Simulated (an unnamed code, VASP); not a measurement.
One calculation of GaSb, two programs

```
Sb Ga
1.0
     0.00000    2.99655    2.99655
     2.99655    0.00000    2.99655
     2.99655    2.99655    0.00000
Sb Ga
1 1
Cartesian
  4.4948 4.4948 4.4948
  0.0000 0.0000 0.0000
```

Alike in both runs: task single point; functional r2SCAN50; k mesh 4 × 4 × 4; occupations fermi-dirac, width 0.05 eV; no spin polarisation.

|  | VASP | unnamed code |
| --- | --- | --- |
| version | VASP 6.6.1 | unnamed code |
| potentials or method | VASP PAW PBE potentials, release 64 (Sb, Ga_d) | unnamed-code PAW |
| plane-wave cutoff (eV) | 520 | 500 |
| valence electrons in the cell | 18 | 28 |

The unnamed code gave:

| Quantity | Value |
| --- | --- |
| gap on the k mesh at the Fermi level (eV) | 3.29 |
| least direct gap on the mesh (eV) | 3.68 |
| pressure (GPa) | 2.7 |

Q: What did VASP give for the same quantities?

A: gap on the k mesh at the Fermi level (eV): 3.67; least direct gap on the mesh (eV): 4.07; pressure (GPa): 0.0.

VASP's potentials were made for PBE, not for r2SCAN50. VASP's potentials hold 18 valence electrons a cell and the unnamed code's 28, so a difference there can come from the potentials and not from the codes.

The k mesh is coarse, so the values compare programs but aren't converged. Spin-orbit coupling is off throughout.

Time and hardware:

- unnamed code: 23 s of wall time on 2 threads of an Intel Xeon Platinum 8375C (Ice Lake), started by `dft run input.yaml --threads 2 --pin off --max-ram 5632MiB --backend cpu --events-out ev --progress --plain --runs-dir out`.

Each run was timed once on a host shared with other jobs, which can slow it. A time includes anything else that the run computed. The unnamed code was a development build.
